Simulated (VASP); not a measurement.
# YAlC4N4 (P-43m) in VASP: notebook

YAlC4N4 is run at these levels: PBE; tasks: single point.

All numbers are computed with VASP 6.6.1; they aren't measurements. Logs are shortened: lines on timing, memory, paths and dates and some standing lists are left out, and cuts for length are marked.

**1. The cell of the first run**

It takes space group P-43m (No. 215, cubic). The conventional cell has a = 6.068 Å, b = 6.068 Å, c = 6.068 Å, α = 90.00°, β = 90.00°, γ = 90.00°. Y (site symmetry -43m) has 4 N at 2.21 Å within 2.9 Å. Within 2.5 Å of Al (site symmetry -43m) lie 4 C at 1.87 Å. C (site symmetry 3m) has 1 N at 1.17 Å within 1.6 Å. Within 1.6 Å of N (site symmetry 3m) lie 1 C at 1.17 Å.

**2. Single point, PBE**

The input, INCAR:

```
SYSTEM = YAlC4N4
PREC = Accurate
ENCUT = 1330
EDIFF = 1E-6
ISMEAR = 0
SIGMA = 0.1
LREAL = .False.
LASPH = .True.
NELM = 120
ALGO = Normal
ISIF = 2
LWAVE = .False.
LCHARG = .False.
GGA = PE
NBANDS = 36
GGA_COMPAT = .False.
```

The input, KPOINTS:

```
regular mesh
0
Gamma
  4 4 4
  0 0 0
```

The input, POSCAR:

```
YAlC4N4
1.0
    6.0679513300      0.0000000000      0.0000000000
    0.0000000000      6.0679513300      0.0000000000
    0.0000000000      0.0000000000      6.0679513300
Y Al C N
1 1 4 4
Direct
    0.5000000000      0.5000000000      0.5000000000
    0.0000000000      0.0000000000      0.0000000000
    0.1784015200      0.1784015200      0.1784015200
    0.1784015200      0.8215984800      0.8215984800
    0.8215984800      0.1784015200      0.8215984800
    0.8215984800      0.8215984800      0.1784015200
    0.2897240700      0.2897240700      0.2897240700
    0.2897240700      0.7102759300      0.7102759300
    0.7102759300      0.2897240700      0.7102759300
    0.7102759300      0.7102759300      0.2897240700
```

Potentials or basis: VASP PAW PBE potentials, release 64 (Y_sv, Al, C_h, N_h).

The run is started by

```sh
cat potpaw_PBE.64/Y_sv/POTCAR potpaw_PBE.64/Al/POTCAR potpaw_PBE.64/C_h/POTCAR potpaw_PBE.64/N_h/POTCAR > POTCAR
mpirun -np 1 vasp_std > vasp.out
```

OUTCAR:

```text
SYSTEM = YAlC4N4
   PREC = Accurate
   ENCUT = 1330
   EDIFF = 1E-6
   ISMEAR = 0
   LREAL = .False.
   LASPH = .True.
   NELM = 120
   ISIF = 2
   GGA = PE

 ion  position               nearest neighbor table
   1  0.500  0.500  0.500-   7 2.21   8 2.21   9 2.21  10 2.21
   2  0.000  0.000  0.000-   3 1.87   4 1.87   5 1.87   6 1.87
   3  0.178  0.178  0.178-   7 1.17   2 1.87
   4  0.178  0.822  0.822-   8 1.17   2 1.87
   5  0.822  0.178  0.822-   9 1.17   2 1.87
   6  0.822  0.822  0.178-  10 1.17   2 1.87
   7  0.290  0.290  0.290-   3 1.17   1 2.21
   8  0.290  0.710  0.710-   4 1.17   1 2.21
   9  0.710  0.290  0.710-   5 1.17   1 2.21
  10  0.710  0.710  0.290-   6 1.17   1 2.21

  LATTYP: Found a simple cubic cell.
 ALAT       =     6.0679513300

  Lattice vectors:

 A1 = (   6.0679513300,   0.0000000000,   0.0000000000)
 A2 = (   0.0000000000,   6.0679513300,   0.0000000000)
 A3 = (   0.0000000000,   0.0000000000,   6.0679513300)

Analysis of symmetry for initial positions (statically):
=====================================================================
 Subroutine PRICEL returns:
 Original cell was already a primitive cell.

 Routine SETGRP: Setting up the symmetry group for a
 simple cubic supercell.

 Subroutine GETGRP returns: Found 24 space group operations
 (whereof 24 operations were pure point group operations)
 out of a pool of 48 trial point group operations.

The static configuration has the point symmetry T_d .

Analysis of symmetry for dynamics (positions and initial velocities):
=====================================================================
 Subroutine PRICEL returns:
 Original cell was already a primitive cell.

 Routine SETGRP: Setting up the symmetry group for a
 simple cubic supercell.

 Subroutine GETGRP returns: Found 24 space group operations
 (whereof 24 operations were pure point group operations)
 out of a pool of 48 trial point group operations.

The dynamic configuration has the point symmetry T_d .

 Subroutine INISYM returns: Found 24 space group operations
 (whereof 24 operations are pure point group operations),
 and found     1 'primitive' translations

----------------------------------------------------------------------------------------

                                     Primitive cell

  volume of cell :     223.4222

  direct lattice vectors                    reciprocal lattice vectors
     6.067951330  0.000000000  0.000000000     0.164800267  0.000000000  0.000000000
     0.000000000  6.067951330  0.000000000     0.000000000  0.164800267  0.000000000
     0.000000000  0.000000000  6.067951330     0.000000000  0.000000000  0.164800267

  length of vectors
     6.067951330  6.067951330  6.067951330     0.164800267  0.164800267  0.164800267

  position of ions in fractional coordinates (direct lattice)
     0.500000000  0.500000000  0.500000000
     0.000000000  0.000000000  0.000000000
     0.178401520  0.178401520  0.178401520
     0.178401520  0.821598480  0.821598480
     0.821598480  0.178401520  0.821598480
     0.821598480  0.821598480  0.178401520
     0.289724070  0.289724070  0.289724070
     0.289724070  0.710275930  0.710275930
     0.710275930  0.289724070  0.710275930
     0.710275930  0.710275930  0.289724070

  ion indices of the primitive-cell ions
   primitive index   ion index
                 1           1
                 2           2
                 3           3
                 4           4
                 5           5
                 6           6
                 7           7
                 8           8
                 9           9
                10          10

----------------------------------------------------------------------------------------

 KPOINTS: regular mesh

Automatic generation of k-mesh.
 Grid dimensions read from file:
 generate k-points for:    4    4    4

 Generating k-lattice:

  Cartesian coordinates                     Fractional coordinates (reciprocal lattice)
     0.041200067  0.000000000  0.000000000     0.250000000  0.000000000  0.000000000
     0.000000000  0.041200067  0.000000000     0.000000000  0.250000000  0.000000000
     0.000000000  0.000000000  0.041200067     0.000000000  0.000000000  0.250000000

  Length of vectors
     0.041200067  0.041200067  0.041200067

  Shift w.r.t. Gamma in fractional coordinates (k-lattice)
     0.000000000  0.000000000  0.000000000

 Subroutine IBZKPT returns following result:
 ===========================================

 Found     10 irreducible k-points:

 Following reciprocal coordinates:
            Coordinates               Weight
  0.000000  0.000000  0.000000      1.000000
  0.250000  0.000000  0.000000      6.000000
  0.500000  0.000000  0.000000      3.000000
  0.250000  0.250000  0.000000     12.000000
  0.500000  0.250000  0.000000     12.000000
  0.500000  0.500000  0.000000      3.000000
  0.250000  0.250000  0.250000      8.000000
  0.500000  0.250000  0.250000     12.000000
  0.500000  0.500000  0.250000      6.000000
  0.500000  0.500000  0.500000      1.000000
   k-points           NKPTS =     10   k-points in BZ     NKDIM =     10   number of bands    NBANDS=     36
   number of dos      NEDOS =    301   number of ions     NIONS =     10
   total plane-waves  NPLWV = 373248
   dimension x,y,z NGX =    72 NGY =   72 NGZ =   72
   dimension x,y,z NGXF=   144 NGYF=  144 NGZF=  144
   ions per type =               1   1   4   4
   NGX,Y,Z   is equivalent  to a cutoff of  19.73, 19.73, 19.73 a.u.
   NGXF,Y,Z  is equivalent  to a cutoff of  39.45, 39.45, 39.45 a.u.
 SYSTEM =  YAlC4N4
   PREC   = accura    normal or accurate (medium, high low for compatibility)
   ISTART =      0    job   : 0-new  1-cont  2-samecut
   ICHARG =      2    charge: 1-file 2-atom 10-const
   ISPIN  =      1    spin polarized calculation?
   LNONCOLLINEAR =      F non collinear calculations
   LSORBIT =      F    spin-orbit coupling
   LASPH  =      T    aspherical Exc in radial PAW
   ENCUT  = 1330.0 eV  97.75 Ry    9.89 a.u.  18.04 18.04 18.04*2*pi/ulx,y,z
   NELM   =    120;   NELMIN=  2; NELMDL= -5     # of ELM steps
   EDIFF  = 0.1E-05   stopping-criterion for ELM
   LREAL  =      F    real-space projection
   EDIFFG = 0.1E-04   stopping-criterion for IOM
   NSW    =      0    number of steps for IOM
   IBRION =     -1    ionic relax: 0-MD 1-quasi-New 2-CG
   NFREE  =      0    steps in history (QN), initial steepest desc. (CG)
   ISIF   =      2    stress and relaxation
   ISYM   =      2    0-nonsym 1-usesym 2-fastsym
   POTIM  = 0.5000    time-step for ionic-motion
   TEBEG  =    0.0;   TEEND  =   0.0 temperature during run
   PSTRESS=    0.0 pullay stress
   NELECT =      50.0000    total number of electrons
   NUPDOWN=      -1.0000    fix difference up-down
   EMIN   =  10.00;   EMAX   =-10.00  energy-range for DOS
   EFERMI =   0.00;   METHOD = LEGACY
   ISMEAR =     0;   SIGMA  =   0.10  broadening in eV -4-tet -1-fermi 0-gaus
   EFERMI_NEDOS =   21; number of points for ismear=-14 and -15
   IALGO  =     38    algorithm
   IMIX   =      4    mixing-type and parameters
     AMIX     =   0.40;   BMIX     =  1.00
     AMIX_MAG =   1.60;   BMIX_MAG =  1.00
  volume/ion in A,a.u.               =      22.34       150.77
  Fermi-wavevector in a.u.,A,eV,Ry     =   0.993931  1.878257 13.441170  0.987898
  Thomas-Fermi vector in A             =   2.125847
   LORBIT       =      0    0 simple, 1 ext, 2 COOP (PROOUT), +10 PAW based schemes
   GGA     = PE    functional components
   LHFCALC =     F    Hartree Fock is set to
   AEXX    =    0.0000 exact exchange contribution
   IVDW    =     0    specifies the selected vdW correction
   LEPSILON=     F    determine dielectric tensor
   LRPA    =     F    only Hartree local field effects (RPA)
 non-spin polarized calculation
 Gauss-broadening in eV      SIGMA  =   0.10
  energy-cutoff  :     1330.00
  volume of cell :      223.42
 maximum number of plane-waves:     24656
   NGX = 37   NGY = 37   NGZ = 37

 number of electron      50.0000000 magnetization

 Free energy of the ion-electron system (eV)
  ---------------------------------------------------
  ext. energy  EPLUGINS =         0.00000000
  ---------------------------------------------------
  free energy    TOTEN  =       -79.54364128 eV

  energy without entropy =      -79.48242215  energy(sigma->0) =      -79.51303171

 E-fermi :   1.7960     XC(G=0):  -6.9091

 val. band max:        1.7815463260   @ k =   0.2500   0.2500   0.2500
 cond. band min:       1.8143946165   @ k =   0.0000   0.0000   0.0000
 fundamental gap:      0.0328482905
 Fermi energy:         1.7959539346

 k-point     1 :       0.0000    0.0000    0.0000
  band No.  band energies     occupation
      1     -41.5825      2.00000
      2     -21.8373      2.00000
      3     -21.8373      2.00000
      4     -21.8373      2.00000
      5     -18.1141      2.00000
      6     -17.9339      2.00000
[... 28 lines left out ...]
     35       5.4799      0.00000
     36       5.9407      0.00000

 k-point     2 :       0.2500    0.0000    0.0000
  band No.  band energies     occupation
      1     -41.5825      2.00000
      2     -21.8379      2.00000
      3     -21.8372      2.00000
      4     -21.8372      2.00000
      5     -18.0930      2.00000
      6     -17.9547      2.00000
[... 28 lines left out ...]
     35       5.8324      0.00000
     36       6.1710      0.00000

 k-point     3 :       0.5000    0.0000    0.0000
  band No.  band energies     occupation
      1     -41.5824      2.00000
      2     -21.8386      2.00000
      3     -21.8371      2.00000
      4     -21.8371      2.00000
      5     -18.0617      2.00000
      6     -17.9855      2.00000
[... 28 lines left out ...]
     35       5.7786      0.00000
     36       6.3507      0.00000

 k-point     4 :       0.2500    0.2500    0.0000
  band No.  band energies     occupation
      1     -41.5824      2.00000
      2     -21.8379      2.00000
      3     -21.8378      2.00000
      4     -21.8371      2.00000
      5     -18.0770      2.00000
      6     -17.9627      2.00000
[... 28 lines left out ...]
     35       5.6880      0.00000
     36       5.8179      0.00000

 k-point     5 :       0.5000    0.2500    0.0000
  band No.  band energies     occupation
      1     -41.5824      2.00000
      2     -21.8384      2.00000
      3     -21.8377      2.00000
      4     -21.8371      2.00000
      5     -18.0551      2.00000
      6     -17.9809      2.00000
[... 28 lines left out ...]
     35       5.9503      0.00000
     36       6.2181      0.00000

 k-point     6 :       0.5000    0.5000    0.0000
  band No.  band energies     occupation
      1     -41.5824      2.00000
      2     -21.8382      2.00000
      3     -21.8382      2.00000
      4     -21.8370      2.00000
      5     -18.0479      2.00000
      6     -17.9747      2.00000
[... 28 lines left out ...]
     35       5.8100      0.00000
     36       5.8100      0.00000

 k-point     7 :       0.2500    0.2500    0.2500
  band No.  band energies     occupation
      1     -41.5824      2.00000
      2     -21.8378      2.00000
      3     -21.8377      2.00000
      4     -21.8377      2.00000
      5     -18.0686      2.00000
      6     -17.9659      2.00000
[... 28 lines left out ...]
     35       5.4210      0.00000
     36       5.7298      0.00000

 k-point     8 :       0.5000    0.2500    0.2500
  band No.  band energies     occupation
      1     -41.5824      2.00000
      2     -21.8383      2.00000
      3     -21.8376      2.00000
      4     -21.8376      2.00000
      5     -18.0589      2.00000
      6     -17.9712      2.00000
[... 28 lines left out ...]
     35       5.8926      0.00000
     36       5.9607      0.00000

 k-point     9 :       0.5000    0.5000    0.2500
  band No.  band energies     occupation
      1     -41.5824      2.00000
      2     -21.8381      2.00000
      3     -21.8381      2.00000
      4     -21.8375      2.00000
      5     -18.0620      2.00000
      6     -17.9588      2.00000
[... 28 lines left out ...]
     35       5.5496      0.00000
     36       5.5496      0.00000

 k-point    10 :       0.5000    0.5000    0.5000
  band No.  band energies     occupation
      1     -41.5824      2.00000
      2     -21.8380      2.00000
      3     -21.8380      2.00000
      4     -21.8380      2.00000
      5     -18.0727      2.00000
      6     -17.9463      2.00000
[... 28 lines left out ...]
     35       4.9107      0.00000
     36       5.7902      0.00000

------------------------ aborting loop because EDIFF is reached ----------------------------------------

  FORCE on cell =-STRESS in cart. coord.  units (eV):
  Direction    XX          YY          ZZ          XY          YZ          ZX
  --------------------------------------------------------------------------------------
  -------------------------------------------------------------------------------------
  Total        8.2720573      8.2720573      8.2720573      0.0000000     -0.0000000     -0.0000000
  in kB       59.3195506     59.3195506     59.3195506      0.0000000     -0.0000000     -0.0000000
  external PRESSURE =      59.3195506 kB  Pullay stress =       0.0000000 kB

 VOLUME and BASIS-vectors are now :
 -----------------------------------------------------------------------------
  energy-cutoff  :     1330.00
  volume of cell :      223.42
      direct lattice vectors                 reciprocal lattice vectors
     6.067951330  0.000000000  0.000000000     0.164800267  0.000000000  0.000000000
     0.000000000  6.067951330  0.000000000     0.000000000  0.164800267  0.000000000
     0.000000000  0.000000000  6.067951330     0.000000000  0.000000000  0.164800267

 POSITION                                       TOTAL-FORCE (eV/Angst)
 -----------------------------------------------------------------------------------
      3.03398      3.03398      3.03398         0.000000      0.000000      0.000000
      0.00000      0.00000      0.00000         0.000000      0.000000      0.000000
      1.08253      1.08253      1.08253        -0.070382     -0.070382     -0.070382
      1.08253      4.98542      4.98542        -0.070382      0.070382      0.070382
      4.98542      1.08253      4.98542         0.070382     -0.070382      0.070382
      4.98542      4.98542      1.08253         0.070382      0.070382     -0.070382
      1.75803      1.75803      1.75803         0.635717      0.635717      0.635717
      1.75803      4.30992      4.30992         0.635717     -0.635717     -0.635717
      4.30992      1.75803      4.30992        -0.635717      0.635717     -0.635717
      4.30992      4.30992      1.75803        -0.635717     -0.635717      0.635717
 -----------------------------------------------------------------------------------
    total drift:                                0.000000      0.000000      0.000000

  FREE ENERGIE OF THE ION-ELECTRON SYSTEM (eV)
  ---------------------------------------------------
  free  energy   TOTEN  =       -79.5436412818 eV

  energy  without entropy=      -79.4824221475  energy(sigma->0) =      -79.51303171
```

It took 5.7 min on 1 thread of AMD EPYC 7R13 (Zen 3), shared host; peak memory 0.93 GiB.

What came out:

- Free energy: -79.5436 eV
- Pressure: 5.9 GPa
- Largest force: 1.101 eV/Å
- Band gap on the k mesh: zero (bands 25 and 26 overlap by 0.15 eV)

Forces on the atoms (eV/Å):
```
Y    0.000  0.000  0.000
Al   0.000  0.000  0.000
C   -0.070 -0.070 -0.070
C   -0.070  0.070  0.070
C    0.070 -0.070  0.070
C    0.070  0.070 -0.070
N    0.636  0.636  0.636
N    0.636 -0.636 -0.636
N   -0.636  0.636 -0.636
N   -0.636 -0.636  0.636
```

Levels at points of the mesh, in eV from the Fermi level:
| k point | band 21 | band 22 | band 23 | band 24 | band 25 | band 26 | band 27 | band 28 | band 29 | band 30 |
| --- | --- | --- | --- | --- | --- | --- | --- | --- | --- | --- |
| (0.00, 0.00, 0.00) | -5.90 | -5.74 | -5.74 | -5.74 | -0.12 | -0.12 | -0.12 | 0.02 | 0.02 | 1.86 |
| (0.50, 0.00, 0.00) | -5.93 | -5.93 | -5.85 | -5.85 | -0.19 | 0.39 | 0.39 | 0.54 | 0.93 | 1.24 |
| (0.50, 0.50, 0.00) | -5.99 | -5.97 | -5.85 | -5.85 | -0.18 | 0.57 | 0.81 | 0.81 | 0.89 | 1.25 |
| (0.50, 0.50, 0.50) | -6.01 | -5.78 | -5.78 | -5.78 | 0.02 | 0.02 | 0.49 | 0.49 | 0.49 | 2.86 |

Caveat: the cell stands under pressure; forces of over 1 eV/Å act on the atoms, so gaps and moduli don't describe the material at rest.

**3. Single point, PBE**

This run uses another cell than the first one, of 24.20 Å³/atom.

The input, INCAR:

```
SYSTEM = YAlC4N4
ALGO = Normal
EDIFF = 1E-6
ENCUT = 1330
GGA = PE
GGA_COMPAT = .FALSE.
ISIF = 2
ISMEAR = 0
LASPH = .TRUE.
LCHARG = .FALSE.
LREAL = .FALSE.
LWAVE = .FALSE.
NBANDS = 36
NELM = 120
PREC = Accurate
SIGMA = 0.1
```

The input, KPOINTS:

```
k-points
0
G
  4 4 4
  0 0 0
```

The input, POSCAR:

```
YAlC4N4
1.0
    6.2314446361      0.0000000000      0.0000000000
    0.0000000000      6.2314446361      0.0000000000
    0.0000000000      0.0000000000      6.2314446361
Y Al C N
1 1 4 4
Direct
    0.5000000000      0.5000000000      0.5000000000
    0.0000000000      0.0000000000      0.0000000000
    0.1814141411      0.1814141411      0.1814141411
    0.1814141411      0.8185858589      0.8185858589
    0.8185858589      0.1814141411      0.8185858589
    0.8185858589      0.8185858589      0.1814141411
    0.2911421260      0.2911421260      0.2911421260
    0.2911421260      0.7088578740      0.7088578740
    0.7088578740      0.2911421260      0.7088578740
    0.7088578740      0.7088578740      0.2911421260
```

Potentials or basis: VASP PAW PBE potentials, release 64 (Y_sv, Al, C_h, N_h).

The run is started by

```sh
cat potpaw_PBE.64/Y_sv/POTCAR potpaw_PBE.64/Al/POTCAR potpaw_PBE.64/C_h/POTCAR potpaw_PBE.64/N_h/POTCAR > POTCAR
mpirun -np 1 vasp_std > vasp.out
```

Wall time 13 min (1 thread of Intel Xeon Platinum 8259CL at 2.50GHz (Skylake/Cascade Lake), shared host); peak memory 1.2 GiB.

The run converged. Its results:

| Quantity | Value |
| --- | --- |
| Free energy | -79.9047 eV |
| Pressure | 0.2 GPa |
| Largest force | 0.008 eV/Å |
| Band gap on the k mesh | zero (bands 25 and 26 overlap by 0.15 eV) |

Forces in eV/Å, atoms in the order of the input:
```
Y    0.000  0.000  0.000
Al   0.000  0.000  0.000
C   -0.005 -0.005 -0.005
C   -0.005  0.005  0.005
C    0.005 -0.005  0.005
C    0.005  0.005 -0.005
N   -0.001 -0.001 -0.001
N   -0.001  0.001  0.001
N    0.001 -0.001  0.001
N    0.001  0.001 -0.001
```

Levels at points of the mesh, in eV from the Fermi level:
| k point | band 21 | band 22 | band 23 | band 24 | band 25 | band 26 | band 27 | band 28 | band 29 | band 30 |
| --- | --- | --- | --- | --- | --- | --- | --- | --- | --- | --- |
| (0.00, 0.00, 0.00) | -5.79 | -5.69 | -5.69 | -5.69 | -0.11 | -0.11 | -0.11 | 0.04 | 0.04 | 1.77 |
| (0.50, 0.00, 0.00) | -5.83 | -5.83 | -5.77 | -5.77 | -0.19 | 0.37 | 0.37 | 0.55 | 0.81 | 1.22 |
| (0.50, 0.50, 0.00) | -5.87 | -5.86 | -5.77 | -5.77 | -0.17 | 0.56 | 0.75 | 0.75 | 0.77 | 1.24 |
| (0.50, 0.50, 0.50) | -5.95 | -5.70 | -5.70 | -5.70 | 0.05 | 0.05 | 0.44 | 0.44 | 0.44 | 2.66 |

The gap in the log of VASP goes by the Fermi energy; the results here count the filled bands.